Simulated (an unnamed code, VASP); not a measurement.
**One calculation of WS2, two programs**

```
CELL_PARAMETERS angstrom
1.59479 0.92075 6.16333
-1.59479 0.92075 6.16333
0.00000 -1.84151 6.16333
ATOMIC_POSITIONS crystal
W 0.00000 0.00000 0.00000
S 0.75030 0.75030 0.75030
S 0.58100 0.58100 0.58100
```

Change from the starting cell: equal xx and yy strain of +1 %, crystal datasets.

Alike in both runs: task electric field gradients; functional PBEsol; k mesh 15 × 15 × 15; occupations fermi-dirac, width 0.03 eV; no spin polarisation.

```csv
,VASP,unnamed code
version,VASP 6.6.1,unnamed code
potentials or method,"VASP PAW PBE potentials, release 64 (W_sv, S), cutoff 400 eV","all-electron PAW with datasets made for the crystal, scalar-relativistic"
```

```csv
,VASP,unnamed code,unnamed code less VASP
pressure (GPa),-3.6,-3.7,-0.07
"traceless stress, the component that is largest in VASP (GPa)",1.69,1.64,-0.048
rms of the force components (eV/Å),0.266,0.269,+0.0032
size of Vzz on the site where it differs most (V/Å²),155.0,172.2,+17.17
```

VASP's potentials were made for PBE, not for PBEsol. Atom by atom the forces differ by 0.008 eV/Å (rms over components). The unnamed code ran all-electron here, and VASP with PAW potentials.

Spin-orbit coupling is off throughout.

How long it took:

- unnamed code: 141 s of wall time on 1 thread of an AMD EPYC 7R43 (Zen 3), started by `dft run input.yaml --threads 1 --pin off --max-ram 4096MiB --backend cpu --events-out ev --progress --plain --runs-dir out`.

Each time is that of a single run on a shared host, so it is rough. A time includes anything else that the run computed. The unnamed code was a development build. These times show the scale of the cost.
